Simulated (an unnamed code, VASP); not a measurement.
## Two plane-wave programs on ZnB4

```
Zn B
1.0
     3.57634   -0.01000    0.00015
     1.64143    3.35341   -0.00912
     0.36635    0.26561    8.33228
Zn B
2 8
Direct
  0.46881 0.89803 0.41203
  0.93527 0.07899 0.96328
  0.81128 0.25018 0.36731
  0.32442 0.50790 0.84867
  0.55283 0.29931 0.20392
  0.71487 0.42584 0.71196
  0.87953 0.08865 0.55956
  0.26636 0.42093 0.04247
  0.04105 0.32339 0.20144
  0.00560 0.70679 0.68935
```

Change from the starting cell: the structure that the rattled cell fell into.

Alike in both runs: functional PBE; k mesh 12 × 12 × 6; occupations gaussian, width 0.1 eV; no spin polarisation.

The unnamed code relaxed the structure, and its values are those at the end. VASP's run is a single point on that final structure, the one shown.

|  | VASP | unnamed code |
| --- | --- | --- |
| version | VASP 6.6.1 | unnamed code |
| potentials or method | VASP PAW PBE potentials, release 64 (Zn, B) | scalar-relativistic, plane waves, PAW |
| plane-wave cutoff (eV) | 520 | 420 |
| valence electrons in the cell | 48 | 48 |

```tsv
	VASP	unnamed code	unnamed code less VASP
gap on the k mesh at the Fermi level (eV)	none	none	-
pressure (GPa)	0.2	0.0	-0.18
rms of the force components (eV/Å)	0.006	0.003	-0.0031
```

A gap of «none» marks a metal or a gap that the smearing closes.

Cost of the runs:

- unnamed code: 17 min of wall time on 1 thread of an Arm Neoverse V2, started by `dft run input.yaml --threads 1 --pin off --max-ram 2560MiB --backend cpu --events-out ev --progress --plain --runs-dir out`.

Each time is that of a single run on a shared host, so it is rough. The unnamed code's time covers its whole relaxation, of 8 steps. The unnamed code was a development build.
